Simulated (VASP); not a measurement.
Input of a VASP 6.6.1 run:

The input INCAR:

```
SYSTEM = CO2
PREC     = Accurate       ! precision mode
ENCUT    = 600            ! plane-wave cutoff, eV
EDIFF    = 1E-6           ! SCF threshold, eV
ISMEAR   = 0              ! smearing method
SIGMA    = 0.1            ! smearing width, eV
LREAL    = .FALSE.        ! projectors in reciprocal space
LASPH    = .TRUE.         ! aspherical terms in the spheres
NELM     = 100            ! most SCF steps
ALGO     = Normal         ! electronic algorithm
ISIF     = 3              ! what is computed and relaxed
LWAVE    = .FALSE.        ! write WAVECAR
LCHARG   = .FALSE.        ! write CHGCAR
GGA      = PS             ! functional
IBRION   = 2              ! ionic algorithm
NSW      = 80             ! ionic steps
EDIFFG   = -0.05          ! ionic threshold
PSTRESS  = 34.5
```

Contents of KPOINTS:

```
Automatic mesh
0
G
  4 4 4
  0 0 0
```

The input POSCAR:

```
CO2
1.0
    5.2353884503      0.0000000000      0.0000000000
    0.0000000000      5.2353884503      0.0000000000
    0.0000000000      0.0000000000      5.2353884503
C O
4 8
Direct
    0.0000000000      0.0000000000      0.0000000000
    0.5000000000      0.0000000000      0.5000000000
    0.5000000000      0.5000000000      0.0000000000
    0.0000000000      0.5000000000      0.5000000000
    0.1284144826      0.1284144826      0.1284144826
    0.3715855174      0.8715855174      0.6284144826
    0.6284144826      0.3715855174      0.8715855174
    0.8715855174      0.6284144826      0.3715855174
    0.8715855174      0.8715855174      0.8715855174
    0.6284144826      0.1284144826      0.3715855174
    0.3715855174      0.6284144826      0.1284144826
    0.1284144826      0.3715855174      0.6284144826
```

Potentials or basis: VASP PAW PBE potentials, release 64 (C, O).

Run with:

```sh
$ cat potpaw_PBE.64/C/POTCAR potpaw_PBE.64/O/POTCAR > POTCAR
$ mpirun -np 1 vasp_std > vasp.out
```

Q: What does it give for the space group after relaxing (to 0.1 Å)?

A: Pa-3 (No. 205).

Q: Predict the relaxed cell.

A: a = 5.241 Å, b = 5.241 Å, c = 5.241 Å, α = 90.00°, β = 90.00°, γ = 90.00°.

Q: Predict the relaxed volume.

A: 11.99 Å³/atom.

Q: Predict the band gap on the k mesh.

A: 6.86 eV.

Step by step:
| step | energy change (eV) | largest force (eV/Å) | pressure (GPa) | volume (Å³) |
| --- | --- | --- | --- | --- |
| 1 | 0.0000 | 0.6984 | 5.31 | 143.50 |
| 2 | 0.4097 | 3.2760 | -8.55 | 146.39 |
| 3 | -0.0258 | 0.0109 | 2.95 | 143.93 |

Caveat: the cell is relaxed towards a set pressure, so the run minimises the enthalpy, not the energy; this functional lacks dispersion, which holds the molecules together, so the pressure and a relaxed volume are unreliable; the PAW data sets were made with another functional, which shifts forces and pressure a little. A k mesh can miss the band edges.

The PBEsol cell relaxation behind this (12 atoms in its input) took 70 s (wall time) on one MPI rank of Intel Xeon 6975P-C (Granite Rapids). The host was shared with other jobs, which can slow a run.
